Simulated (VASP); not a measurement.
# InSb3 (P4/mmm) in VASP: notebook, part 2 of 2

VASP 6.6.1.

**4. Single point, PBE+D3(BJ) (strain -0.040 along x and y, +0.080 along z)**

INCAR reads:

```
SYSTEM = InSb3
PREC     = Accurate       ! precision mode
ENCUT    = 520            ! plane-wave cutoff, eV
EDIFF    = 1E-6           ! SCF threshold, eV
ISMEAR   = 0              ! smearing method
SIGMA    = 0.15           ! smearing width, eV
LREAL    = .FALSE.        ! projectors in reciprocal space
LASPH    = .TRUE.         ! aspherical terms in the spheres
NELM     = 80             ! most SCF steps
ALGO     = Normal         ! electronic algorithm
ISIF     = 2              ! what is computed and relaxed
LWAVE    = .FALSE.        ! write WAVECAR
LCHARG   = .FALSE.        ! write CHGCAR
GGA      = PE             ! functional
IVDW     = 12             ! dispersion correction
NBANDS   = 22             ! bands
```

KPOINTS reads:

```
regular mesh
0
G
  10 10 10
  0 0 0
```

POSCAR reads:

```
InSb3
1.0
    4.5439805049      0.0000000000      0.0000000000
    0.0000000000      4.5439805049      0.0000000000
    0.0000000000      0.0000000000      5.1119780680
In Sb
1 3
Direct
    0.0000000000      0.0000000000      0.0000000000
    0.5000000000      0.0000000000      0.5000000000
    0.0000000000      0.5000000000      0.5000000000
    0.5000000000      0.5000000000      0.0000000000
```

Potentials or basis: VASP PAW PBE potentials, release 64 (In_d, Sb).

Launch:

```console
cat potpaw_PBE.64/In_d/POTCAR potpaw_PBE.64/Sb/POTCAR > POTCAR
mpirun -np 1 vasp_std > vasp.out
```

OUTCAR:

```text
SYSTEM = InSb3
   PREC = Accurate
   ENCUT = 520
   EDIFF = 1E-6
   ISMEAR = 0
   LREAL = .FALSE.
   LASPH = .TRUE.
   NELM = 80
   ISIF = 2
   GGA = PE
   IVDW = 12
 IVDW          = 12

 ion  position               nearest neighbor table
   1  0.000  0.000  0.000-   4 3.21   4 3.21   4 3.21   4 3.21   3 3.42   3 3.42   3 3.42   3 3.42
                             2 3.42   2 3.42   2 3.42   2 3.42
   2  0.500  0.000  0.500-   3 3.21   3 3.21   3 3.21   3 3.21   4 3.42   1 3.42   4 3.42   4 3.42
                             1 3.42   4 3.42   1 3.42   1 3.42
   3  0.000  0.500  0.500-   2 3.21   2 3.21   2 3.21   2 3.21   4 3.42   1 3.42   1 3.42   1 3.42
                             4 3.42   4 3.42   4 3.42   1 3.42
   4  0.500  0.500  0.000-   1 3.21   1 3.21   1 3.21   1 3.21   3 3.42   2 3.42   2 3.42   2 3.42
                             3 3.42   3 3.42   3 3.42   2 3.42

  LATTYP: Found a simple tetragonal cell.
 ALAT       =     4.5439805049
 C/A-ratio  =     1.1250000000

  Lattice vectors:

 A1 = (   4.5439805049,   0.0000000000,   0.0000000000)
 A2 = (   0.0000000000,   4.5439805049,   0.0000000000)
 A3 = (   0.0000000000,   0.0000000000,   5.1119780680)

Analysis of symmetry for initial positions (statically):
=====================================================================
 Subroutine PRICEL returns:
 Original cell was already a primitive cell.

 Routine SETGRP: Setting up the symmetry group for a
 simple tetragonal supercell.

 Subroutine GETGRP returns: Found 16 space group operations
 (whereof 16 operations were pure point group operations)
 out of a pool of 16 trial point group operations.

The static configuration has the point symmetry D_4h.

Analysis of symmetry for dynamics (positions and initial velocities):
=====================================================================
 Subroutine PRICEL returns:
 Original cell was already a primitive cell.

 Routine SETGRP: Setting up the symmetry group for a
 simple tetragonal supercell.

 Subroutine GETGRP returns: Found 16 space group operations
 (whereof 16 operations were pure point group operations)
 out of a pool of 16 trial point group operations.

The dynamic configuration has the point symmetry D_4h.

 Subroutine INISYM returns: Found 16 space group operations
 (whereof 16 operations are pure point group operations),
 and found     1 'primitive' translations

----------------------------------------------------------------------------------------

                                     Primitive cell

  volume of cell :     105.5509

  direct lattice vectors                    reciprocal lattice vectors
     4.543980505  0.000000000  0.000000000     0.220071367  0.000000000  0.000000000
     0.000000000  4.543980505  0.000000000     0.000000000  0.220071367  0.000000000
     0.000000000  0.000000000  5.111978068     0.000000000  0.000000000  0.195618993

  length of vectors
     4.543980505  4.543980505  5.111978068     0.220071367  0.220071367  0.195618993

  position of ions in fractional coordinates (direct lattice)
     0.000000000  0.000000000  0.000000000
     0.500000000  0.000000000  0.500000000
     0.000000000  0.500000000  0.500000000
     0.500000000  0.500000000  0.000000000

  ion indices of the primitive-cell ions
   primitive index   ion index
                 1           1
                 2           2
[... 30 lines left out ...]
            Coordinates               Weight
  0.000000  0.000000  0.000000      1.000000
  0.100000  0.000000  0.000000      4.000000
  0.200000  0.000000  0.000000      4.000000
  0.300000  0.000000  0.000000      4.000000
  0.400000  0.000000  0.000000      4.000000
  0.500000  0.000000  0.000000      2.000000
[... 16 lines left out ...]
  0.100000  0.000000  0.100000      8.000000
  0.200000  0.000000  0.100000      8.000000
 [... further k-points ...]
   k-points           NKPTS =    126   k-points in BZ     NKDIM =    126   number of bands    NBANDS=     22
   number of dos      NEDOS =    301   number of ions     NIONS =      4
   total plane-waves  NPLWV =  51840
   dimension x,y,z NGX =    36 NGY =   36 NGZ =   40
   dimension x,y,z NGXF=    72 NGYF=   72 NGZF=   80
   ions per type =               1   3
   NGX,Y,Z   is equivalent  to a cutoff of  13.17, 13.17, 13.01 a.u.
   NGXF,Y,Z  is equivalent  to a cutoff of  26.34, 26.34, 26.02 a.u.
 SYSTEM =  InSb3
   PREC   = accura    normal or accurate (medium, high low for compatibility)
   ISTART =      0    job   : 0-new  1-cont  2-samecut
   ICHARG =      2    charge: 1-file 2-atom 10-const
   ISPIN  =      1    spin polarized calculation?
   LNONCOLLINEAR =      F non collinear calculations
   LSORBIT =      F    spin-orbit coupling
   LASPH  =      T    aspherical Exc in radial PAW
   ENCUT  =  520.0 eV  38.22 Ry    6.18 a.u.   8.45  8.45  9.50*2*pi/ulx,y,z
   NELM   =     80;   NELMIN=  2; NELMDL= -5     # of ELM steps
   EDIFF  = 0.1E-05   stopping-criterion for ELM
   LREAL  =      F    real-space projection
   EDIFFG = 0.1E-04   stopping-criterion for IOM
   NSW    =      0    number of steps for IOM
   IBRION =     -1    ionic relax: 0-MD 1-quasi-New 2-CG
   NFREE  =      0    steps in history (QN), initial steepest desc. (CG)
   ISIF   =      2    stress and relaxation
   ISYM   =      2    0-nonsym 1-usesym 2-fastsym
   POTIM  = 0.5000    time-step for ionic-motion
   TEBEG  =    0.0;   TEEND  =   0.0 temperature during run
   PSTRESS=    0.0 pullay stress
   NELECT =      28.0000    total number of electrons
   NUPDOWN=      -1.0000    fix difference up-down
   EMIN   =  10.00;   EMAX   =-10.00  energy-range for DOS
   EFERMI =   0.00;   METHOD = LEGACY
   ISMEAR =     0;   SIGMA  =   0.15  broadening in eV -4-tet -1-fermi 0-gaus
   EFERMI_NEDOS =   21; number of points for ismear=-14 and -15
   IALGO  =     38    algorithm
   IMIX   =      4    mixing-type and parameters
     AMIX     =   0.40;   BMIX     =  1.00
     AMIX_MAG =   1.60;   BMIX_MAG =  1.00
  volume/ion in A,a.u.               =      26.39       178.07
  Fermi-wavevector in a.u.,A,eV,Ry     =   1.051898  1.987799 15.054696  1.106489
  Thomas-Fermi vector in A             =   2.186959
   LORBIT       =      0    0 simple, 1 ext, 2 COOP (PROOUT), +10 PAW based schemes
   GGA     = PE    functional components
   LHFCALC =     F    Hartree Fock is set to
   AEXX    =    0.0000 exact exchange contribution
   IVDW    =    12    specifies the selected vdW correction
   LEPSILON=     F    determine dielectric tensor
   LRPA    =     F    only Hartree local field effects (RPA)
 non-spin polarized calculation
 Gauss-broadening in eV      SIGMA  =   0.15
  energy-cutoff  :      520.00
  volume of cell :      105.55
 maximum number of plane-waves:      2872
 NGX is ok and might be reduce to    36

 number of electron      28.0000001 magnetization

 Free energy of the ion-electron system (eV)
  ---------------------------------------------------
  ext. energy  EPLUGINS =         0.00000000
  ---------------------------------------------------
  free energy    TOTEN  =       -14.19919048 eV

  energy without entropy =      -14.17744610  energy(sigma->0) =      -14.18831829

 E-fermi :   8.4208     XC(G=0): -10.2859

 val. band max:        8.4137492518   @ k =   0.2000   0.2000   0.0000
 cond. band min:       8.4372150050   @ k =   0.4000   0.3000   0.3000
 fundamental gap:      0.0234657532
 Fermi energy:         8.4207860700

 k-point     1 :       0.0000    0.0000    0.0000
  band No.  band energies     occupation
      1      -6.1253      2.00000
      2      -6.0909      2.00000
      3      -6.0837      2.00000
      4      -6.0837      2.00000
      5      -6.0830      2.00000
      6      -4.0825      2.00000
[... 589 lines left out ...]
     21      13.8400      0.00000
     22      13.9678      0.00000

 [... further k-points ...]

------------------------ aborting loop because EDIFF is reached ----------------------------------------

 Edisp (eV)   -1.92165

 E8    (eV) :    -0.9021

  FORCE on cell =-STRESS in cart. coord.  units (eV):
  Direction    XX          YY          ZZ          XY          YZ          ZX
  --------------------------------------------------------------------------------------
  -------------------------------------------------------------------------------------
  Total       0.17270     0.17270     0.12675     0.00000    -0.00000     0.00000
  in kB       2.62143     2.62143     1.92390     0.00000    -0.00000     0.00000
  external pressure =        2.39 kB  Pullay stress =        0.00 kB

 VOLUME and BASIS-vectors are now :
 -----------------------------------------------------------------------------
  energy-cutoff  :      520.00
  volume of cell :      105.55
      direct lattice vectors                 reciprocal lattice vectors
     4.543980505  0.000000000  0.000000000     0.220071367  0.000000000  0.000000000
     0.000000000  4.543980505  0.000000000     0.000000000  0.220071367  0.000000000
     0.000000000  0.000000000  5.111978068     0.000000000  0.000000000  0.195618993

 POSITION                                       TOTAL-FORCE (eV/Angst)
 -----------------------------------------------------------------------------------
      0.00000      0.00000      0.00000         0.000000      0.000000      0.000000
      2.27199      0.00000      2.55599         0.000000      0.000000      0.000000
      0.00000      2.27199      2.55599         0.000000      0.000000      0.000000
      2.27199      2.27199      0.00000         0.000000      0.000000      0.000000
 -----------------------------------------------------------------------------------
    total drift:                                0.000000     -0.000000     -0.000000

  FREE ENERGIE OF THE ION-ELECTRON SYSTEM (eV)
  ---------------------------------------------------
  free  energy   TOTEN  =       -16.1208381022 eV

  energy  without entropy=      -16.0990937195  energy(sigma->0) =      -16.10996591
```

It took 3.5 min on 1 thread of Intel Xeon 6975P-C (Granite Rapids), shared host; peak memory 0.42 GiB.

Results:

```
Free energy                : -16.1208 eV
Pressure                   : 0.2 GPa
Band gap on the k mesh     : zero (bands 14 and 15 overlap by 4.09 eV)
Dispersion energy per atom : -0.480 eV
```

Caveat: the cell differs from its parent crystal (strain -0.040 along x and y, +0.080 along z); spin-orbit coupling is left out, which moves the levels of the heavy elements.

**5. Summary**

| cell | gap on the mesh (eV) | pressure (GPa) |
| --- | --- | --- |
| a = 4.733, b = 4.733, c = 4.355 Å, 4 atoms | none | 5.7 |
| a = 4.544, b = 4.544, c = 4.923 Å, 4 atoms | none | 2.7 |
| a = 4.544, b = 4.544, c = 5.112 Å, 4 atoms | none | 0.2 |

Alike in all rows: task single point; level PBE+D3(BJ); potentials or basis VASP PAW PBE potentials, release 64 (In_d, Sb); no spin polarisation; k mesh 10 × 10 × 10; cutoff (eV) 520; smearing gaussian 0.15 eV.

Caveats: spin-orbit coupling is left out, which moves the levels of the heavy elements; the cell stands under pressure (at least some runs).

Absolute energies hang on the potentials; compare differences alone.

The gap in the log of VASP goes by the Fermi energy; the results here count the filled bands.